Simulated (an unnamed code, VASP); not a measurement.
## Two plane-wave programs on Sc

The input POSCAR:

```
Sc
1.0
    3.5758864841      0.0000000000      0.0000000000
   -1.7879432421      3.0968085363      0.0000000000
    0.0000000000      0.0000000000      9.7392030258
Sc
4
Direct
    0.0000000000      0.0000000000      0.2500000000
    0.0000000000      0.0000000000      0.7500000000
    0.3333333333      0.6666666667      0.7500000000
    0.6666666667      0.3333333333      0.2500000000
```

File INCAR.step1:

```
SYSTEM = Sc
ALGO = Normal ; EDIFF = 1E-4
ENCUT = 520 ; GGA = PE
ISMEAR = 0 ; LASPH = .TRUE.
LCHARG = .FALSE. ; LREAL = .FALSE.
LWAVE = .TRUE. ; NBANDS = 30
NELM = 100 ; PREC = Accurate
SIGMA = 0.1
```

INCAR.step2

```
SYSTEM = Sc
ALGO = Normal ; EDIFF = 1E-6
ENCUT = 520 ; ISIF = 2
ISMEAR = 0 ; ISTART = 1
LASPH = .TRUE. ; LCHARG = .FALSE.
LMIXTAU = .TRUE. ; LREAL = .FALSE.
LWAVE = .FALSE. ; METAGGA = R2SCAN
NBANDS = 30 ; NELM = 100
PREC = Accurate ; SIGMA = 0.1
```

KPOINTS

```
k-points
0
G
  6 6 2
  0 0 0
```

Input for the unnamed code:

```yaml
crystal:
  lattice:
    - [3.5758864841, 0.0, 0.0]
    - [-1.7879432421, 3.0968085363, 0.0]
    - [0.0, 0.0, 9.7392030258]
  atoms:
    - { symbol: Sc, position: [0.0, 0.0, 0.25] }
    - { symbol: Sc, position: [0.0, 0.0, 0.75] }
    - { symbol: Sc, position: [0.3333333333, 0.6666666667, 0.75] }
    - { symbol: Sc, position: [0.6666666667, 0.3333333333, 0.25] }
basis:
  ecutwfc: 500
kpoints:
  mp_grid: { grid: [6, 6, 2] }
hamiltonian:
  xc: r2scan
scf:
  occupations: { method: gaussian, width: 0.1 }
  lower_state_search: "off"
output:
  forces: true
  stress: true
  eigenvalues: true
```

Alike in both runs: task single point; functional r2SCAN; k mesh 6 × 6 × 2; occupations gaussian, width 0.1 eV; no spin polarisation.

```csv
,VASP,unnamed code
version,VASP 6.6.1,unnamed code
potentials or method,"VASP PAW PBE potentials, release 64 (Sc_sv)","scalar-relativistic, plane waves, PAW"
plane-wave cutoff (eV),520,500
valence electrons in the cell,44,44
```

```csv
,VASP,unnamed code,unnamed code less VASP
gap on the k mesh at the Fermi level (eV),none,none,-
pressure (GPa),18.5,16.2,-2.25
"traceless stress, the component that is largest in VASP (GPa)",-25.82,-23.49,+2.331
```

VASP's potentials were made for PBE, not for r2SCAN. A gap of «none» marks a metal or a gap that the smearing closes. With one functional, cell and mesh, what is left measures potentials, basis and numerics.
